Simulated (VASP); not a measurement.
# HgTe (P3_221) in VASP: further runs, part 2 of 2

VASP 6.6.1. The steps go on from the part before.

## Step 5: Single point, PBE+D3(BJ)

This run uses another cell than the first one, of 30.28 Å³/atom, 1.060 times its volume.

Contents of INCAR:

```
  PREC = Accurate
  ENCUT = 520
  EDIFF = 1E-6
  ISMEAR = 0
  SIGMA = 0.02
  LREAL = F
  LASPH = T
  NELM = 100
  ALGO = Normal
  ISIF = 2
  LWAVE = F
  LCHARG = T
  GGA = PE
  IVDW = 12
  LELF = T
  LVHAR = T
  NBANDS = 36
```

Contents of KPOINTS:

```
regular mesh
0
Gamma
  12 12 4
```

Contents of POSCAR:

```
HgTe
1.0
    4.5238232326      0.0000000000      0.0000000000
   -2.2619116163      3.9177458417      0.0000000000
    0.0000000000      0.0000000000     10.2498124854
Hg Te
3 3
Direct
    0.6512493729      0.6512493729      0.0000000000
    0.3487506271      0.0000000000      0.6666666667
    0.0000000000      0.3487506271      0.3333333333
    0.5435685471      0.5435685471      0.5000000000
    0.4564314529      0.0000000000      0.1666666667
    0.0000000000      0.4564314529      0.8333333333
```

Potentials or basis: VASP PAW PBE potentials, release 64 (Hg, Te).

Started as:

```bash
> cat potpaw_PBE.64/Hg/POTCAR potpaw_PBE.64/Te/POTCAR > POTCAR
> mpirun -np 1 vasp_std > vasp.out
```

OUTCAR:

```text
PREC = Accurate
   ENCUT = 520
   EDIFF = 1E-6
   ISMEAR = 0
   LREAL = F
   LASPH = T
   NELM = 100
   ISIF = 2
   GGA = PE
   IVDW = 12
 IVDW          = 12

 ion  position               nearest neighbor table
   1  0.651  0.651  0.000-   6 2.75   5 2.75   6 3.13   5 3.13   5 3.60   6 3.60
   2  0.349  0.000  0.667-   6 2.75   4 2.75   6 3.13   4 3.13   6 3.60   4 3.60
   3  0.000  0.349  0.333-   5 2.75   4 2.75   5 3.13   4 3.13   5 3.60   4 3.60
   4  0.544  0.544  0.500-   3 2.75   2 2.75   3 3.13   2 3.13   2 3.60   3 3.60
   5  0.456  0.000  0.167-   3 2.75   1 2.75   3 3.13   1 3.13   3 3.60   1 3.60
[... 1151 lines left out ...]
  -------------------------------------------------------------------------------------
  Total       0.14813     0.14813     0.13954    -0.00000     0.00000     0.00000
  in kB       1.30642     1.30642     1.23072    -0.00000     0.00000     0.00000
  external pressure =        1.28 kB  Pullay stress =        0.00 kB

 VOLUME and BASIS-vectors are now :
 -----------------------------------------------------------------------------
  energy-cutoff  :      520.00
  volume of cell :      181.66
      direct lattice vectors                 reciprocal lattice vectors
     4.523823233  0.000000000  0.000000000     0.221051962  0.127624410  0.000000000
    -2.261911616  3.917745842  0.000000000     0.000000000  0.255248819  0.000000000
     0.000000000  0.000000000 10.249812485     0.000000000  0.000000000  0.097562760

 POSITION                                       TOTAL-FORCE (eV/Angst)
 -----------------------------------------------------------------------------------
      1.47307      2.55143      0.00000        -0.003552     -0.006152      0.000000
      1.57769      0.00000      6.83321         0.007103     -0.000000      0.000000
     -0.78884      1.36632      3.41660        -0.003552      0.006152     -0.000000
      1.22950      2.12956      5.12491         0.014260      0.024700      0.000000
      2.06482      0.00000      1.70830        -0.028521     -0.000000      0.000000
     -1.03241      1.78818      8.54151         0.014260     -0.024700     -0.000000
 -----------------------------------------------------------------------------------
    total drift:                                0.000001      0.000002     -0.000000

  FREE ENERGIE OF THE ION-ELECTRON SYSTEM (eV)
  ---------------------------------------------------
  free  energy   TOTEN  =       -12.9511771532 eV

  energy  without entropy=      -12.9511771531  energy(sigma->0) =      -12.95117715
```

OSZICAR:

```text
N       E                     dE             d eps       ncg     rms          rms(c)
DAV:   1     0.359932534082E+03    0.35993E+03   -0.23920E+04  4968   0.132E+03
DAV:   2     0.966732098024E+01   -0.35027E+03   -0.33809E+03  5268   0.306E+02
DAV:   3    -0.108544029248E+02   -0.20522E+02   -0.20333E+02  5960   0.721E+01
DAV:   4    -0.111422668473E+02   -0.28786E+00   -0.28737E+00  5948   0.747E+00
DAV:   5    -0.111458822409E+02   -0.36154E-02   -0.36153E-02  5528   0.896E-01    0.125E+01
DAV:   6    -0.104912812640E+02    0.65460E+00   -0.16821E+00  5384   0.110E+01    0.992E+00
DAV:   7    -0.104821849216E+02    0.90963E-02   -0.54682E-01  5404   0.324E+00    0.284E+00
DAV:   8    -0.104751685740E+02    0.70163E-02   -0.67873E-02  5260   0.203E+00    0.105E+00
DAV:   9    -0.104753993291E+02   -0.23076E-03   -0.75797E-03  5448   0.669E-01    0.204E-01
DAV:  10    -0.104751979178E+02    0.20141E-03   -0.93297E-04  5364   0.266E-01    0.526E-02
DAV:  11    -0.104752131273E+02   -0.15210E-04   -0.25722E-04  5552   0.984E-02    0.550E-02
DAV:  12    -0.104752080676E+02    0.50597E-05   -0.46021E-05  5316   0.546E-02    0.171E-02
DAV:  13    -0.104752101028E+02   -0.20352E-05   -0.10554E-05  5100   0.136E-02    0.407E-02
DAV:  14    -0.104752089947E+02    0.11081E-05   -0.31022E-06  4044   0.119E-02    0.121E-02
DAV:  15    -0.104752093793E+02   -0.38453E-06   -0.94654E-07  2728   0.372E-03
   1 F= -.12951177E+02 E0= -.12951177E+02  d E =-.114067E-11
```

Run time: 4 min. Hardware: 1 thread of Intel Xeon 6975P-C (Granite Rapids), shared host; peak memory 0.56 GiB.

What came out:

| Quantity | Value |
| --- | --- |
| Free energy | -12.9512 eV |
| Pressure | 0.1 GPa |
| Largest force | 0.029 eV/Å |
| Band gap on the k mesh | 0.41 eV, indirect (least direct gap 0.62 eV) |
| Dispersion energy per atom | -0.413 eV |

Forces in eV/Å, atoms in the order of the input:
```
Hg  -0.004 -0.006  0.000
Hg   0.007  0.000  0.000
Hg  -0.004  0.006  0.000
Te   0.014  0.025  0.000
Te  -0.029  0.000  0.000
Te   0.014 -0.025  0.000
```

Caveat: spin-orbit coupling is left out, which moves the levels of the heavy elements. PBE gaps usually lie below the measured ones, often by a third to a half.

## Step 6: The runs side by side

```csv
cell,gap on the mesh (eV),pressure (GPa),largest force (eV/Å)
"a = 4.343, b = 4.343, c = 10.496 Å, angles 90.0, 90.0, 120.0°, 6 atoms",0.09,2.6,0.21
"a = 4.343, b = 4.343, c = 10.622 Å, angles 90.0, 90.0, 120.0°, 6 atoms",-,1.4,0.02
"a = 4.614, b = 4.614, c = 10.127 Å, angles 90.0, 90.0, 120.0°, 6 atoms",0.39,-1.0,0.12
"a = 4.524, b = 4.524, c = 10.250 Å, angles 90.0, 90.0, 120.0°, 6 atoms",0.41,0.1,0.03
```

Alike in all rows: task single point; level PBE+D3(BJ); potentials or basis VASP PAW PBE potentials, release 64 (Hg, Te); no spin polarisation; k mesh 12 × 12 × 4; cutoff (eV) 520; smearing gaussian 0.02 eV.

Caveats: spin-orbit coupling is left out, which moves the levels of the heavy elements; pairwise dispersion overbinds metals, which lowers pressure and volume (some runs).

Absolute energies hang on the potentials; compare differences alone.
